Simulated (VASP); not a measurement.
Input of a VASP 6.6.1 run:

The input INCAR:

```
SYSTEM = Ti
  PREC = Accurate
  ENCUT = 520
  EDIFF = 1E-6
  ISMEAR = -1
  SIGMA = 0.05
  LREAL = Auto
  LASPH = .True.
  NELM = 80
  ALGO = Normal
  ISIF = 2
  LWAVE = .False.
  LCHARG = .False.
  GGA = PE
  NBANDS = 149
  ISYM = 0
```

The input KPOINTS:

```
Automatic mesh
0
Gamma
  1 1 1
  0.25 0.25 0.25
```

POSCAR

```
Ti
1.0
    7.4036360000      0.0242520000     -0.1156530000
    0.0242520000      7.2584860000     -0.3764210000
   -0.1156530000     -0.3764210000      7.4221130000
Ti
22
Direct
    0.5907667275      0.0284545659      0.1903356686
    0.6542169795      0.8032673398      0.5095087951
    0.2744962809      0.4652029431      0.7863751839
    0.6012908296      0.2919336144      0.9266288497
    0.9253713290      0.8550377921      0.2326170662
    0.0877393368      0.9445976684      0.5794012725
    0.1820255990      0.5219378747      0.1434490668
    0.9700528376      0.5348950196      0.5074869163
    0.0973519925      0.7895231385      0.8936234384
    0.4532890906      0.7804094109      0.8555153679
    0.3223140235      0.6417286566      0.4925156389
    0.7739861825      0.5926708832      0.8321826400
    0.4417591489      0.0823086855      0.6390849194
    0.8016563782      0.1522258702      0.5234780149
    0.2193866826      0.2412834119      0.4071208389
   -0.0241978086      0.2718500116      0.7990033976
    0.5855584916      0.6084821871      0.1679752207
    0.2257202075      0.1330660565      0.0051306248
    0.8105843411      0.9684668954      0.8679210069
    0.6118873723      0.4069040859      0.4712598492
    0.8976477702      0.2576381302      0.1760489311
    0.3027142886      0.8801536922      0.2560927257
```

Potentials or basis: VASP PAW PBE potentials, release 64 (Ti_sv).

The run is started by

```sh
$ cat potpaw_PBE.64/Ti_sv/POTCAR > POTCAR
$ mpirun -np 1 vasp_std > vasp.out
```

(1) Estimate the pressure.

(2) Estimate the largest force.

## Answers

(1) -1.9 GPa.

(2) 1.029 eV/Å.

Caveat: the k points lie up to 0.87 Å⁻¹ apart, too coarse for converged energies, forces and pressures; the atoms stand as in a frame of molecular dynamics.

Run time: the PBE single point behind this (22 atoms in its input) took 92 s of wall time on one MPI rank of Intel Xeon 6975P-C (Granite Rapids). The host was shared with other jobs.
